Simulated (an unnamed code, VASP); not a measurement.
## SnTe: VASP beside the unnamed code

Contents of INCAR:

```
SYSTEM = SnTe
  PREC = Accurate
  ENCUT = 500
  EDIFF = 1E-6
  ISMEAR = 0
  SIGMA = 0.15
  LREAL = .False.
  LASPH = .True.
  NELM = 120
  ALGO = Normal
  ISIF = 2
  LWAVE = .False.
  LCHARG = .False.
  NBANDS = 17
  GGA_COMPAT = .False.
```

KPOINTS

```
Automatic mesh
0
Gamma
  14 14 14
  0 0 0
```

File POSCAR:

```
SnTe
1.0
    3.9047000000      0.0000000000      0.0000000000
    0.0000000000      3.9047000000      0.0000000000
    0.0000000000      0.0000000000      3.9047000000
Sn Te
1 1
Direct
    0.0000000000      0.0000000000      0.0000000000
    0.5000000000      0.5000000000      0.5000000000
```

Input for the unnamed code:

```yaml
crystal:
  lattice:
    - [3.9047, 0.0, 0.0]
    - [0.0, 3.9047, 0.0]
    - [0.0, 0.0, 3.9047]
  atoms:
    - { symbol: Sn, position: [0.0, 0.0, 0.0] }
    - { symbol: Te, position: [0.5, 0.5, 0.5] }
basis:
  ecutwfc: 420
kpoints:
  mp_grid: { grid: [14, 14, 14] }
hamiltonian:
  xc: lda
scf:
  occupations: { method: gaussian, width: 0.15 }
output:
  forces: true
  stress: true
  eigenvalues: true
```

Alike in both runs: task single point; functional LDA; k mesh 14 × 14 × 14; occupations gaussian, width 0.15 eV; no spin polarisation.

```csv
,VASP,unnamed code
version,VASP 6.6.1,unnamed code
potentials or method,"VASP PAW LDA potentials, release 64 (Sn_d, Te)","scalar-relativistic, plane waves, PAW"
plane-wave cutoff (eV),500,420
valence electrons in the cell,20,30
```

|  | VASP | unnamed code | unnamed code less VASP |
| --- | --- | --- | --- |
| gap on the k mesh at the Fermi level (eV) | none | none | - |
| pressure (GPa) | -4.2 | -4.2 | -0.01 |

LDA's correlation is that of Perdew and Zunger in VASP and of Perdew and Wang (1992) in the unnamed code. A gap of «none» marks a metal or a gap that the smearing closes. VASP's potentials hold 20 valence electrons a cell and the unnamed code's 30, so a difference there can come from the potentials and not from the codes.

Neither program's run includes spin-orbit coupling.
